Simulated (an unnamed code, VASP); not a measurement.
Two plane-wave programs on Fe2Co3

Contents of INCAR:

```
SYSTEM = Fe2Co3
PREC = Accurate
ENCUT = 520
EDIFF = 1E-7
ISMEAR = 0
SIGMA = 0.1
LREAL = .FALSE.
LASPH = .TRUE.
NELM = 150
ALGO = Normal
ISIF = 2
LWAVE = .FALSE.
LCHARG = .TRUE.
ISPIN = 2
MAGMOM = 4 4 4 4 3 3 3 3 3 3
LORBIT = 11
LMAXMIX = 4
GGA = PE
LELF = .TRUE.
LVHAR = .TRUE.
NBANDS = 58
```

File KPOINTS:

```
regular mesh
0
G
  6 6 1
  0 0 0
```

Contents of POSCAR:

```
Fe2Co3
1.0
    2.5079744900      0.0000000000      0.0000000000
   -1.2539872400      2.1719696200      0.0000000000
    0.0000000000      0.0000000000     19.8442155000
Fe Co
4 6
Direct
    0.3333333300      0.6666666700      0.0000000000
    0.6666666700      0.3333333300      0.3000000000
    0.6666666700      0.3333333300      0.5000000000
    0.6666666700      0.3333333300      0.7000000000
    0.3333333300      0.6666666700      0.2000000000
    0.3333333300      0.6666666700      0.4000000000
    0.3333333300      0.6666666700      0.6000000000
    0.3333333300      0.6666666700      0.8000000000
    0.6666666700      0.3333333300      0.1000000000
    0.6666666700      0.3333333300      0.9000000000
```

Input for the unnamed code:

```yaml
crystal:
  lattice:
    - [2.50797449, 0.0, 0.0]
    - [-1.25398724, 2.17196962, 0.0]
    - [0.0, 0.0, 19.8442155]
  atoms:
    - { symbol: Fe, position: [0.33333333, 0.66666667, 0.0], spin: 4.0 }
    - { symbol: Fe, position: [0.66666667, 0.33333333, 0.3], spin: 4.0 }
    - { symbol: Fe, position: [0.66666667, 0.33333333, 0.5], spin: 4.0 }
    - { symbol: Fe, position: [0.66666667, 0.33333333, 0.7], spin: 4.0 }
    - { symbol: Co, position: [0.33333333, 0.66666667, 0.2], spin: 3.0 }
    - { symbol: Co, position: [0.33333333, 0.66666667, 0.4], spin: 3.0 }
    - { symbol: Co, position: [0.33333333, 0.66666667, 0.6], spin: 3.0 }
    - { symbol: Co, position: [0.33333333, 0.66666667, 0.8], spin: 3.0 }
    - { symbol: Co, position: [0.66666667, 0.33333333, 0.1], spin: 3.0 }
    - { symbol: Co, position: [0.66666667, 0.33333333, 0.9], spin: 3.0 }
basis:
  ecutwfc: 420
kpoints:
  mp_grid: { grid: [6, 6, 1] }
hamiltonian:
  xc: pbe
scf:
  occupations: { method: gaussian, width: 0.1 }
  lower_state_search: "off"
output:
  forces: true
  stress: true
  eigenvalues: true
  populations: true
magnetization:
  spin_polarized: true
```

Alike in both runs: task single point; functional PBE; k mesh 6 × 6 × 1; occupations gaussian, width 0.1 eV; collinear spin.

|  | VASP | unnamed code |
| --- | --- | --- |
| version | VASP 6.6.1 | unnamed code |
| potentials or method | VASP PAW PBE potentials, release 64 (Fe, Co) | scalar-relativistic, plane waves, PAW |
| plane-wave cutoff (eV) | 520 | 420 |
| valence electrons in the cell | 86 | 166 |

VASP gave:

* gap on the k mesh at the Fermi level (eV): none
* pressure (GPa): 9.6
* traceless stress, the component that is largest in VASP (GPa): 6.46
* rms of the force components (eV/Å): 0.191
* net moment per atom (μB): 1.97
* size of the moment on the site where the two differ most (μB): 1.61

Question: Which values does the unnamed code return?

Answer: gap on the k mesh at the Fermi level (eV): none; pressure (GPa): 9.8; traceless stress, the component that is largest in VASP (GPa): 7.19; rms of the force components (eV/Å): 0.191; net moment per atom (μB): 1.95; size of the moment on the site where the two differ most (μB): 1.69.

Site moments also hang on the region over which each program counts them. Atom by atom the forces differ by 0.003 eV/Å (rms over components). A gap of «none» marks a metal or a gap that the smearing closes. With one functional, cell and mesh, what is left measures potentials, basis and numerics. VASP's potentials hold 86 valence electrons a cell and the unnamed code's 166, so a difference there can come from the potentials and not from the codes.

The k mesh is coarse, so the values compare programs but aren't converged. Noted on VASP's run: too few bands were computed for a metal, which touches its energy and stress.

Cost of the runs:

- unnamed code: 17 s of wall time on 4 threads of an Intel Xeon at 2.7 GHz, started by `dft run input.yaml --threads 4 --pin off --max-ram 8192MiB --backend cpu --events-out ev --progress --plain --runs-dir out`.

Each time is that of a single run on a shared host, so it is rough. A time includes anything else that the run computed. The unnamed code was a development build. These times show the scale of the cost.
